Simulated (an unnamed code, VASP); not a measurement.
# Na: VASP beside the unnamed code

```xyz
4
Lattice="2.0956 -6.6476 0.0000 2.0956 6.6476 0.0000 0.0000 0.0000 5.5460" Properties=species:S:1:pos:R:3 pbc="T T T"
Na    2.0956    5.3446    5.0468
Na    2.0956   -1.3029    3.2721
Na    2.0956   -5.3446    0.4991
Na    2.0956    1.3029    2.2738
```

Alike in both runs: task relaxation of cell and atoms; functional PBE; k mesh 4 × 4 × 4; occupations gaussian, width 0.1 eV; no spin polarisation.

|  | VASP | unnamed code |
| --- | --- | --- |
| version | VASP 6.6.1 | unnamed code |
| potentials or method | VASP PAW PBE potentials, release 64 (Na_sv) | scalar-relativistic, plane waves, PAW |
| plane-wave cutoff (eV) | 1130 | 420 |
| valence electrons in the cell | 36 | 36 |

```csv
,VASP,unnamed code,unnamed code less VASP
"gap on the k mesh at the Fermi level, each at its own relaxed structure (eV)",none,none,-
relaxed volume (Å³/atom),36.93,37.78,+0.850
relaxed length of the cell vector where the two differ most in proportion (Å),6.011,6.126,+0.1149
```

A gap of «none» marks a metal or a gap that the smearing closes.

The k mesh is coarse, so the values compare programs but aren't converged.
